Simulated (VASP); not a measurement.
# SnH2 (C2/m) in VASP: relaxation of cell and atoms with PBE

Aim: the relaxation of cell and atoms of SnH2 with PBE.

All numbers are computed with VASP 6.6.1; they aren't measurements. Logs are shortened: lines on timing, memory, paths and dates and some standing lists are left out, and cuts for length are marked.

## Step 1: The cell of the first run

It takes space group C2/m (No. 12, monoclinic). Conventional cell: a = 5.665 Å, b = 3.476 Å, c = 3.992 Å, α = 90.00°, β = 90.04°, γ = 90.00°. Within 2.8 Å of Sn (site symmetry 2/m) lie 6 H at 2.10 to 2.34 Å. Within 2.8 Å of H (site symmetry m) lie 3 Sn at 2.10 to 2.34 Å and 3 H at 2.52 to 2.73 Å.

## Step 2: Relaxation of cell and atoms, PBE

INCAR reads:

```
  ALGO = Normal
  EDIFF = 1E-6
  EDIFFG = -0.08
  ENCUT = 600
  GGA = PE
  IBRION = 2
  ISIF = 3
  ISMEAR = 0
  LASPH = T
  LCHARG = F
  LREAL = F
  LWAVE = F
  NELM = 100
  NSW = 36
  PREC = Accurate
  SIGMA = 0.15
```

KPOINTS reads:

```
k-points
0
Gamma
  5 5 4
```

POSCAR reads:

```
SnH2
1.0
    2.8324265400     -1.7379502000      0.0000000000
    2.8324265400      1.7379502000      0.0000000000
   -0.0026477100      0.0000000000      3.9921745100
Sn H
1 2
Direct
    0.0000000000      0.0000000000      0.0000000000
    0.6893500100      0.6893500100      0.2883299900
    0.3106499900      0.3106499900      0.7116700100
```

Potentials or basis: VASP PAW PBE potentials, release 64 (Sn_d, H).

On the command line:

```
$ cat potpaw_PBE.64/Sn_d/POTCAR potpaw_PBE.64/H/POTCAR > POTCAR
$ mpirun -np 1 vasp_std > vasp.out
```

OUTCAR:

```text
EDIFF = 1E-6
   EDIFFG = -0.08
   ENCUT = 600
   GGA = PE
   IBRION = 2
   ISIF = 3
   ISMEAR = 0
   LASPH = T
   LREAL = F
   NELM = 100
   NSW = 36
   PREC = Accurate

 ion  position               nearest neighbor table
   1  0.000  0.000  0.000-   2 2.10   3 2.10
   2  0.689  0.689  0.288-   1 2.10
   3  0.311  0.311  0.712-   1 2.10

  LATTYP: Found a base centered monoclinic cell.
 ALAT       =     5.6648530800
 B/A-ratio  =     0.6135905646
 C/A-ratio  =     0.7047270832
 COS(beta)  =    -0.0006632249

  Lattice vectors:

 A1 = (   2.8324265400,  -1.7379502000,   0.0000000000)
 A2 = (   2.8324265400,   1.7379502000,   0.0000000000)
 A3 = (  -0.0026477100,   0.0000000000,   3.9921745100)

Analysis of symmetry for initial positions (statically):
=====================================================================
 Subroutine PRICEL returns:
 Original cell was already a primitive cell.

 Routine SETGRP: Setting up the symmetry group for a
 base centered monoclinic supercell.

 Subroutine GETGRP returns: Found  4 space group operations
 (whereof  4 operations were pure point group operations)
 out of a pool of  4 trial point group operations.

The static configuration has the point symmetry C_2h.

Analysis of symmetry for dynamics (positions and initial velocities):
=====================================================================
 Subroutine PRICEL returns:
 Original cell was already a primitive cell.

 Routine SETGRP: Setting up the symmetry group for a
 base centered monoclinic supercell.

 Subroutine GETGRP returns: Found  4 space group operations
 (whereof  4 operations were pure point group operations)
 out of a pool of  4 trial point group operations.

The dynamic configuration has the point symmetry C_2h.

 Subroutine INISYM returns: Found  4 space group operations
 (whereof  4 operations are pure point group operations),
 and found     1 'primitive' translations

----------------------------------------------------------------------------------------

                                     Primitive cell

  volume of cell :      39.3039

  direct lattice vectors                    reciprocal lattice vectors
     2.832426540 -1.737950200  0.000000000     0.176527085 -0.287695240  0.000117077
     2.832426540  1.737950200  0.000000000     0.176527085  0.287695240  0.000117077
    -0.002647710  0.000000000  3.992174510     0.000000000  0.000000000  0.250490052

  length of vectors
     3.323117663  3.323117663  3.992175388     0.337535741  0.337535741  0.250490052

  position of ions in fractional coordinates (direct lattice)
     0.000000000  0.000000000  0.000000000
     0.689350010  0.689350010  0.288329990
     0.310649990  0.310649990  0.711670010

  ion indices of the primitive-cell ions
   primitive index   ion index
                 1           1
                 2           2
                 3           3

----------------------------------------------------------------------------------------

 KPOINTS: k-points

Automatic generation of k-mesh.
 Grid dimensions read from file:
 generate k-points for:    5    5    4

 Generating k-lattice:

  Cartesian coordinates                     Fractional coordinates (reciprocal lattice)
     0.035305417 -0.057539048  0.000023415     0.200000000  0.000000000 -0.000000000
     0.035305417  0.057539048  0.000023415     0.000000000  0.200000000 -0.000000000
     0.000000000  0.000000000  0.062622513     0.000000000  0.000000000  0.250000000

  Length of vectors
     0.067507148  0.067507148  0.062622513

  Shift w.r.t. Gamma in fractional coordinates (k-lattice)
     0.000000000  0.000000000  0.000000000

 Subroutine IBZKPT returns following result:
 ===========================================

 Found     33 irreducible k-points:

 Following reciprocal coordinates:
            Coordinates               Weight
  0.000000  0.000000  0.000000      1.000000
  0.200000  0.000000  0.000000      4.000000
  0.400000 -0.000000  0.000000      4.000000
  0.200000  0.200000  0.000000      2.000000
  0.400000  0.200000  0.000000      4.000000
 -0.400000  0.200000  0.000000      4.000000
[... 16 lines left out ...]
 -0.200000 -0.400000  0.250000      4.000000
 -0.200000 -0.200000  0.250000      2.000000
 [... further k-points ...]
   k-points           NKPTS =     33   k-points in BZ     NKDIM =     33   number of bands    NBANDS=     12
   number of dos      NEDOS =    301   number of ions     NIONS =      3
   total plane-waves  NPLWV =  25088
   dimension x,y,z NGX =    28 NGY =   28 NGZ =   32
   dimension x,y,z NGXF=    56 NGYF=   56 NGZF=   64
   ions per type =               1   2
   NGX,Y,Z   is equivalent  to a cutoff of  14.01, 14.01, 13.33 a.u.
   NGXF,Y,Z  is equivalent  to a cutoff of  28.02, 28.02, 26.65 a.u.
 SYSTEM =  unknown system
   PREC   = accura    normal or accurate (medium, high low for compatibility)
   ISTART =      0    job   : 0-new  1-cont  2-samecut
   ICHARG =      2    charge: 1-file 2-atom 10-const
   ISPIN  =      1    spin polarized calculation?
   LNONCOLLINEAR =      F non collinear calculations
   LSORBIT =      F    spin-orbit coupling
   LASPH  =      T    aspherical Exc in radial PAW
   ENCUT  =  600.0 eV  44.10 Ry    6.64 a.u.   6.64  6.64  7.97*2*pi/ulx,y,z
   NELM   =    100;   NELMIN=  2; NELMDL= -5     # of ELM steps
   EDIFF  = 0.1E-05   stopping-criterion for ELM
   LREAL  =      F    real-space projection
   EDIFFG = -.8E-01   stopping-criterion for IOM
   NSW    =     36    number of steps for IOM
   IBRION =      2    ionic relax: 0-MD 1-quasi-New 2-CG
   NFREE  =      1    steps in history (QN), initial steepest desc. (CG)
   ISIF   =      3    stress and relaxation
   ISYM   =      2    0-nonsym 1-usesym 2-fastsym
   POTIM  = 0.5000    time-step for ionic-motion
   TEBEG  =    0.0;   TEEND  =   0.0 temperature during run
   PSTRESS=    0.0 pullay stress
   NELECT =      16.0000    total number of electrons
   NUPDOWN=      -1.0000    fix difference up-down
   EMIN   =  10.00;   EMAX   =-10.00  energy-range for DOS
   EFERMI =   0.00;   METHOD = LEGACY
   ISMEAR =     0;   SIGMA  =   0.15  broadening in eV -4-tet -1-fermi 0-gaus
   EFERMI_NEDOS =   21; number of points for ismear=-14 and -15
   IALGO  =     38    algorithm
   IMIX   =      4    mixing-type and parameters
     AMIX     =   0.40;   BMIX     =  1.00
     AMIX_MAG =   1.60;   BMIX_MAG =  1.00
  volume/ion in A,a.u.               =      13.10        88.41
  Fermi-wavevector in a.u.,A,eV,Ry     =   1.213304  2.292812 20.029229  1.472107
  Thomas-Fermi vector in A             =   2.348760
   LORBIT       =      0    0 simple, 1 ext, 2 COOP (PROOUT), +10 PAW based schemes
   GGA     = PE    functional components
   LHFCALC =     F    Hartree Fock is set to
   AEXX    =    0.0000 exact exchange contribution
   IVDW    =     0    specifies the selected vdW correction
   LEPSILON=     F    determine dielectric tensor
   LRPA    =     F    only Hartree local field effects (RPA)
 conjugate gradient relaxation of ions
 non-spin polarized calculation
 Gauss-broadening in eV      SIGMA  =   0.15
  energy-cutoff  :      600.00
  volume of cell :       39.30
 maximum number of plane-waves:      1332
   NGX = 13   NGY = 13   NGZ = 15

--------------------------------------- Ionic step        1  -------------------------------------------

 number of electron      15.9999998 magnetization

 Free energy of the ion-electron system (eV)
  ---------------------------------------------------
  ext. energy  EPLUGINS =         0.00000000
  ---------------------------------------------------
  free energy    TOTEN  =        -8.60461071 eV

  energy without entropy =       -8.58438168  energy(sigma->0) =       -8.59449620

------------------------ aborting loop because EDIFF is reached ----------------------------------------

  FORCE on cell =-STRESS in cart. coord.  units (eV):
  Direction    XX          YY          ZZ          XY          YZ          ZX
  --------------------------------------------------------------------------------------
  -------------------------------------------------------------------------------------
  Total        1.8553285      0.3040277     -1.6389366      0.0000000      0.0000000     -0.5045443
  in kB       75.6303122     12.3933378    -66.8093482      0.0000000      0.0000000    -20.5671616
  external PRESSURE =       7.0714339 kB  Pullay stress =       0.0000000 kB
[... 92 lines left out ...]
  FREE ENERGIE OF THE ION-ELECTRON SYSTEM (eV)
  ---------------------------------------------------
  free  energy   TOTEN  =        -8.9487553613 eV

  energy  without entropy=       -8.9411637263  energy(sigma->0) =       -8.94495954

 E-fermi :   6.1830     XC(G=0): -10.0039

 val. band max:        6.1311081089   @ k =  -0.4000  -0.4000   0.2500
 cond. band min:       6.1978343811   @ k =   0.4000   0.4000   0.5000
 fundamental gap:      0.0667262722
 Fermi energy:         6.1829769202

 k-point     1 :       0.0000    0.0000    0.0000
  band No.  band energies     occupation
      1     -15.6795      2.00000
      2     -15.5074      2.00000
      3     -15.4568      2.00000
      4     -15.3925      2.00000
      5     -15.3509      2.00000
      6      -5.3927      2.00000
      7       5.0735      2.00000
      8       8.3470      0.00000
      9       9.2707      0.00000
     10      10.0539      0.00000
     11      13.2605      0.00000
     12      13.3886      0.00000
[... 331 lines left out ...]
 k-point    24 :      -0.2000   -0.2000    0.2500
  band No.  band energies     occupation
      1     -15.5131      2.00000
      2     -15.4886      2.00000
      3     -15.4579      2.00000
      4     -15.4419      2.00000
      5     -15.4081      2.00000
      6      -4.0819      2.00000
      7       3.6010      2.00000
      8       6.6926      0.00000
      9       8.2988      0.00000
     10      10.4332      0.00000
     11      12.3937      0.00000
     12      14.4481      0.00000

 [... further k-points ...]

[... ionic steps 4 to 11 ...]

--------------------------------------- Ionic step       12  -------------------------------------------

 number of electron      16.0000002 magnetization

------------------------ aborting loop because EDIFF is reached ----------------------------------------

  FORCE on cell =-STRESS in cart. coord.  units (eV):
  Direction    XX          YY          ZZ          XY          YZ          ZX
  --------------------------------------------------------------------------------------
  -------------------------------------------------------------------------------------
  Total       -0.0998772     -0.4862451     -0.0810315      0.0000000      0.0000000      0.1108941
  in kB       -4.2404516    -20.6443448     -3.4403273      0.0000000      0.0000000      4.7081937
  external PRESSURE =      -9.4417079 kB  Pullay stress =       0.0000000 kB
[... 59 lines left out ...]
  energy  without entropy=       -9.1654465905  energy(sigma->0) =       -9.16734797

--------------------------------------- Ionic step       14  -------------------------------------------

 number of electron      15.9999997 magnetization

 Free energy of the ion-electron system (eV)
  ---------------------------------------------------
  ext. energy  EPLUGINS =         0.00000000
  ---------------------------------------------------
  free energy    TOTEN  =        -9.17426878 eV

  energy without entropy =       -9.17059987  energy(sigma->0) =       -9.17243432

 E-fermi :   5.7210     XC(G=0):  -9.7420

 val. band max:        5.7086251460   @ k =  -0.2000   0.2000   0.5000
 cond. band min:       5.7406394991   @ k =  -0.4000  -0.4000   0.2500
 fundamental gap:      0.0320143531
 Fermi energy:         5.7210191951

 k-point     1 :       0.0000    0.0000    0.0000
  band No.  band energies     occupation
      1     -16.1547      2.00000
      2     -15.9992      2.00000
      3     -15.9517      2.00000
      4     -15.9120      2.00000
      5     -15.8555      2.00000
      6      -5.6249      2.00000
      7       4.3677      2.00000
      8       7.8010      0.00000
      9       8.9817      0.00000
     10       9.3344      0.00000
     11      12.3638      0.00000
     12      12.4255      0.00000
[... 375 lines left out ...]
  FREE ENERGIE OF THE ION-ELECTRON SYSTEM (eV)
  ---------------------------------------------------
  free  energy   TOTEN  =        -9.1742687786 eV

  energy  without entropy=       -9.1705998694  energy(sigma->0) =       -9.17243432

 reached required accuracy - stopping structural energy minimisation
```

Run time: 73 s. Hardware: 1 thread of AMD EPYC 9R45 (Zen 5), shared host; peak memory 0.15 GiB.

Results:

* Free energy: -9.1743 eV
* Relaxed volume: 12.48 Å³/atom
* Relaxed cell: a = 3.911 Å, b = 3.911 Å, c = 3.093 Å, α = 98.50°, β = 98.50°, γ = 53.36°
* Space group after relaxing (to 0.05 Å): C2/m (No. 12)
* Energy gained by relaxing: 189.9 meV/atom
* Ionic steps: 14
* Pressure after relaxing: 0.0 GPa
* Largest force after relaxing: 0.059 eV/Å
* Band gap on the k mesh: zero (band 8 reaches 7.80 eV, above the bottom of band 9 at 3.98 eV)

Forces in eV/Å, atoms in the order of the input:
```
Sn   0.000  0.000  0.000
H   -0.009  0.000 -0.058
H    0.009  0.000  0.058
```

Stress tensor (GPa, compression positive):
```
 0.31  0.00  0.55
 0.00  0.25  0.00
 0.55  0.00 -0.71
```

The path:
| step | energy change (eV) | largest force (eV/Å) | pressure (GPa) | volume (Å³) |
| --- | --- | --- | --- | --- |
| 1 | 0.0000 | 0.4790 | 0.71 | 39.30 |
| 2 | -0.1198 | 0.4906 | -0.34 | 39.60 |
| 3 | -0.3441 | 0.4513 | -2.03 | 40.06 |
| 4 | -0.4176 | 0.4899 | -4.66 | 39.49 |
| 5 | -0.4174 | 0.3793 | -4.54 | 39.93 |
| 6 | -0.5087 | 0.2928 | 1.39 | 35.70 |
| 7 | -0.5087 | 0.2917 | 1.46 | 35.66 |
| 8 | -0.5412 | 0.2016 | 1.52 | 35.80 |
| 9 | -0.5532 | 0.1031 | 1.57 | 35.89 |
| 10 | -0.5428 | 0.1697 | 1.69 | 36.07 |
| 11 | -0.5550 | 0.0648 | 1.63 | 35.95 |
| 12 | -0.5643 | 0.0643 | -0.94 | 37.74 |
| 13 | -0.5646 | 0.0623 | -0.54 | 37.43 |
| 14 | -0.5697 | 0.0591 | -0.05 | 37.45 |

Final structure:
```yaml
crystal:
  lattice:
    - [3.48722, -1.75642, -0.23209]
    - [3.48722, 1.75642, -0.23209]
    - [-0.30787, 0.00000, 3.07785]
  atoms:
    - { symbol: Sn, position: [0.00000, 0.00000, 0.00000] }
    - { symbol: H, position: [0.66233, 0.66233, 0.18486] }
    - { symbol: H, position: [0.33767, 0.33767, 0.81514] }
```

Caveat: the k points lie up to 0.51 Å⁻¹ apart in the final cell; spin-orbit coupling is left out, which moves the levels of the heavy elements; the relaxation stopped at a loose force limit of 0.08 eV/Å, so its end isn't a converged minimum.
